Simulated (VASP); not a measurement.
Os, 1 atom in the cell. The structure is cubic, space group Im-3m (No. 229). Conventional cell: a = 3.024 Å, b = 3.024 Å, c = 3.024 Å, α = 90.00°, β = 90.00°, γ = 90.00°. Os (site symmetry m-3m) has 14 Os at 2.62 to 3.02 Å within 3.5 Å. This isn't the form of Os at room conditions, which is hcp.

| Quantity | Value |
| --- | --- |
| Program | VASP 6.6.1 |
| Task | single point |
| Functional | LDA |
| Potentials or basis | VASP PAW LDA potentials, release 64 (Os) |
| Cutoff | 600 eV |
| k mesh | 18 × 18 × 18 |
| Occupations | fermi-dirac, width 0.1 eV |
| Spin | no spin polarisation |
| Dipole correction | no |
| Further INCAR settings | ALGO = Normal; EDIFF = 1e-06; NBANDS = 10 |

Potentials or basis: VASP PAW LDA potentials, release 64 (Os).

The run is started by

```sh
$ cat potpaw_LDA.64/Os/POTCAR > POTCAR
$ mpirun -np 1 vasp_std > vasp.out
```

Hardware: 1 thread of Intel Xeon 8481C, on a shared host.

Task: How long does it take, and how much memory?

Result: It took 36 s on 1 thread of Intel Xeon 8481C (shared host), peak memory 0.16 GiB. Counts: scf iterations 11, k points 195.
